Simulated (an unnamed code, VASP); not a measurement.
Two plane-wave programs on TiSi2

```
Ti Si
1.0
    -1.48569    1.83278    4.20475
     1.48569   -1.83278    4.20475
     1.48569    1.83278   -4.20475
Ti Si
1 2
Cartesian
  0.0000 0.0000 0.0000
  0.0000 0.0000 2.7721
  0.0000 0.0000 5.6374
```

Change from the starting cell: strain +0.0750 x Voigt [0, 1, 0, 0, 0, 0], atoms carried along.

Alike in both runs: task single point; functional PBE; k mesh 22 × 22 × 22; occupations gaussian, width 0.15 eV; no spin polarisation.

```csv
,VASP,unnamed code
version,VASP 6.6.1,unnamed code
potentials or method,"VASP PAW PBE potentials, release 64 (Ti_sv, Si)","scalar-relativistic, plane waves, PAW"
plane-wave cutoff (eV),520,420
valence electrons in the cell,20,20
```

```csv
,VASP,unnamed code,unnamed code less VASP
gap on the k mesh at the Fermi level (eV),none,none,-
pressure (GPa),-8.5,-8.5,+0.02
"traceless stress, the component that is largest in VASP (GPa)",-6.28,-6.28,-0.004
rms of the force components (eV/Å),0.128,0.128,+0.0007
```

Atom by atom the forces differ by 0.001 eV/Å (rms over components). A gap of «none» marks a metal or a gap that the smearing closes.

Run times:

|  | VASP | unnamed code |
| --- | --- | --- |
| wall time | not given | 16 s |
| run on | 1 core | 1 thread |
| processor | Intel Xeon 6975P-C (Granite Rapids) | AMD EPYC 9R45 (Zen 5) |
| launch command | `mpirun -np 1 vasp_std > vasp.out` | `dft run input.yaml --threads 1 --pin off --max-ram 2560MiB --backend cpu --events-out ev --progress --plain --runs-dir out` |

Each time is that of a single run on a host shared with other jobs, which can slow it. A time includes anything else that the run computed. The unnamed code was a development build.
